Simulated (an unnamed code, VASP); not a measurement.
# Au in VASP and in the unnamed code

```
Au
1.0
     0.00000    2.02296    2.02296
     2.02296    0.00000    2.02296
     2.02296    2.02296    0.00000
Au
1
Direct
  0.00000 0.00000 0.00000
```

Alike in both runs: task single point; functional LDA; k mesh 13 × 13 × 13; no spin polarisation.

```csv
,VASP,unnamed code
version,VASP 6.6.1,unnamed code
potentials or method,"VASP PAW LDA potentials, release 64 (Au), cutoff 520 eV","plane waves (420 eV) with PAW, scalar-relativistic"
occupations,"methfessel-paxton of order 1, width 0.03 eV","cold, width 0.03 eV"
valence electrons in the cell,11,19
```

The unnamed code gave:

```
pressure (GPa) : -0.1
```

Estimate VASP's values.

pressure (GPa): 0.4.

LDA's correlation is that of Perdew and Zunger in VASP and of Perdew and Wang (1992) in the unnamed code. VASP's potentials hold 11 valence electrons a cell and the unnamed code's 19, so a difference there can come from the potentials and not from the codes.

Spin-orbit coupling is off throughout.

Time and hardware:

- unnamed code: 0.73 s of wall time on 2 threads of an Arm Neoverse V1, started by `dft run input.yaml --threads 2 --pin off --max-ram 5120MiB --backend cpu --events-out ev --progress --plain --runs-dir out`.

Each run was timed once on a shared host, so it is rough. A time includes anything else that the run computed. The unnamed code was a development build.
